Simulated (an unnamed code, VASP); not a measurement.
# C: VASP beside the unnamed code

Contents of INCAR:

```
SYSTEM = C
PREC     = Accurate       ! precision mode
ENCUT    = 600            ! plane-wave cutoff, eV
EDIFF    = 1E-7           ! SCF threshold, eV
ISMEAR   = 0              ! smearing method
SIGMA    = 0.1            ! smearing width, eV
LREAL    = .False.        ! projectors in reciprocal space
LASPH    = .True.         ! aspherical terms in the spheres
NELM     = 100            ! most SCF steps
ALGO     = Normal         ! electronic algorithm
ISIF     = 3              ! what is computed and relaxed
LWAVE    = .False.        ! write WAVECAR
LCHARG   = .False.        ! write CHGCAR
GGA      = PE             ! functional
IBRION   = 2              ! ionic algorithm
NSW      = 90             ! ionic steps
EDIFFG   = -0.04          ! ionic threshold
```

Contents of KPOINTS:

```
Automatic mesh
0
Gamma
  8 8 6
  0 0 0
```

The input POSCAR:

```
C
1.0
    1.3722068400     -2.1750457500      0.0000000000
    1.3722068400      2.1750457500      0.0000000000
    0.0000000000      0.0000000000      2.7145405200
C
3
Direct
    0.0000000000      0.5000000000      0.0000000000
    0.5000000000      0.0000000000      0.0000000000
    0.5000000000      0.5000000000      0.5000000000
```

Input for the unnamed code:

```yaml
crystal:
  lattice:
    - [1.37220684, -2.17504575, 0.0]
    - [1.37220684, 2.17504575, 0.0]
    - [0.0, 0.0, 2.71454052]
  atoms:
    - { symbol: C, position: [0.0, 0.5, 0.0] }
    - { symbol: C, position: [0.5, 0.0, 0.0] }
    - { symbol: C, position: [0.5, 0.5, 0.5] }
basis:
  ecutwfc: 420
kpoints:
  mp_grid: { grid: [8, 8, 6] }
hamiltonian:
  xc: pbe
scf:
  occupations: { method: gaussian, width: 0.1 }
  lower_state_search: "off"
output:
  forces: true
  stress: true
  eigenvalues: true
relax:
  adjacent_minimum: "off"
  f_tol: 0.04
  max_steps: 70
  cell: { stress_tol: 0.4 }
```

Alike in both runs: task relaxation of cell and atoms; functional PBE; k mesh 8 × 8 × 6; occupations gaussian, width 0.1 eV; no spin polarisation.

```csv
,VASP,unnamed code
version,VASP 6.6.1,unnamed code
potentials or method,"VASP PAW PBE potentials, release 64 (C), cutoff 600 eV","scalar-relativistic, plane waves, PAW"
valence electrons in the cell,12,12
```

```csv
,VASP,unnamed code,unnamed code less VASP
"gap on the k mesh at the Fermi level, each at its own relaxed structure (eV)",none,none,-
relaxed volume (Å³/atom),6.41,6.41,+0.006
relaxed cell length with the largest relative difference (Å),2.636,2.639,+0.0024
```

A gap of «none» marks a metal or a gap that the smearing closes.

The k mesh is coarse, so the values compare programs but aren't converged. Noted on VASP's run: the volume moved by over 15 %.

Time and hardware:

- unnamed code: 28 s of wall time on 1 thread of an Intel Xeon at 2.5 GHz (Skylake/Cascade Lake), started by `dft run input.yaml --threads 1 --pin off --max-ram 2560MiB --backend cpu --events-out ev --progress --plain --runs-dir out`.

Each run was timed once on a host shared with other jobs, which can slow it. The unnamed code's time covers its whole relaxation, of 11 steps. The unnamed code was a development build.
